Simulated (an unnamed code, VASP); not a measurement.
**Two plane-wave programs on WS2**

```
CELL_PARAMETERS angstrom
3.15379 0.00000 0.00000
-1.57689 2.73126 0.00000
0.00000 0.00000 12.14329
ATOMIC_POSITIONS crystal
W 0.33333 0.66667 0.25000
W 0.66667 0.33333 0.75000
S 0.33333 0.66667 0.62031
S 0.66667 0.33333 0.12031
S 0.33333 0.66667 0.87969
S 0.66667 0.33333 0.37969
```

Alike in both runs: task single point; functional r2SCAN; k mesh 12 × 12 × 4; occupations gaussian, width 0.02 eV; no spin polarisation.

|  | VASP | unnamed code |
| --- | --- | --- |
| version | VASP 6.6.1 | unnamed code |
| potentials or method | VASP PAW PBE potentials, release 64 (W_sv, S) | scalar-relativistic, plane waves, PAW |
| plane-wave cutoff (eV) | 520 | 500 |
| valence electrons in the cell | 52 | 52 |

|  | VASP | unnamed code | unnamed code less VASP |
| --- | --- | --- | --- |
| gap on the k mesh at the Fermi level (eV) | 1.01 | 1.00 | -0.015 |
| least direct gap on the mesh (eV) | 1.96 | 1.96 | -0.003 |
| pressure (GPa) | 2.4 | 2.2 | -0.20 |
| traceless stress, the component that is largest in VASP (GPa) | -1.10 | -1.04 | +0.054 |
| rms of the force components (eV/Å) | 0.125 | 0.135 | +0.0107 |

VASP's potentials were made for PBE, not for r2SCAN. Atom by atom the forces differ by 0.011 eV/Å (rms over components). The functional is the same, so the differences come from potentials, cutoffs and numerics.

Spin-orbit coupling is off throughout.

Cost of the runs:

|  | VASP | unnamed code |
| --- | --- | --- |
| wall time | not given | 75 s |
| run on | 1 core | 2 threads |
| processor | Intel Xeon Platinum 8488C (Sapphire Rapids) | Arm Neoverse V1 |
| launch command | `mpirun -np 1 vasp_std > vasp.out` | `dft run input.yaml --threads 2 --pin off --max-ram 5120MiB --backend cpu --events-out ev --progress --plain --runs-dir out` |

Each run was timed once on a shared host, so it is rough. A run may also have computed things that aren't shown. The unnamed code was a development build.
